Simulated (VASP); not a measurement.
Sb, 1 atom in the cell. Symmetry: Pm-3m, No. 221, cubic system. Conventional cell: a = 3.044 Å, b = 3.044 Å, c = 3.044 Å, α = 90.00°, β = 90.00°, γ = 90.00°. Sb (site symmetry m-3m) has 6 Sb at 3.04 Å within 4.0 Å.  This cell differs from its parent crystal: volume scaled by 0.9405.

| Property | Result |
| --- | --- |
| Program | VASP 6.6.1 |
| Task | electric field gradients |
| Functional | PBE |
| Potentials or basis | VASP PAW PBE potentials, release 64 (Sb) |
| Cutoff | 520 eV |
| k mesh | 13 × 13 × 13 |
| Occupations | fermi-dirac, width 0.05 eV |
| Spin | no spin polarisation |
| Dipole correction | no |
| Further INCAR settings | ALGO = Normal; EDIFF = 1e-08; NBANDS = 8 |

Potentials or basis: VASP PAW PBE potentials, release 64 (Sb).

The run is started by

```console
$ cat potpaw_PBE.64/Sb/POTCAR > POTCAR
$ mpirun -np 1 vasp_std > vasp.out
```

Hardware: 1 thread of Intel(R) Xeon(R) 6975P-C (Granite Rapids), on a shared host.

Estimate the wall time of this run.

Run time: 4.3 s on 1 thread of Intel(R) Xeon(R) 6975P-C (Granite Rapids), with other jobs on the host, peak memory 0.14 GiB. Counts: scf iterations 12, k points 84.
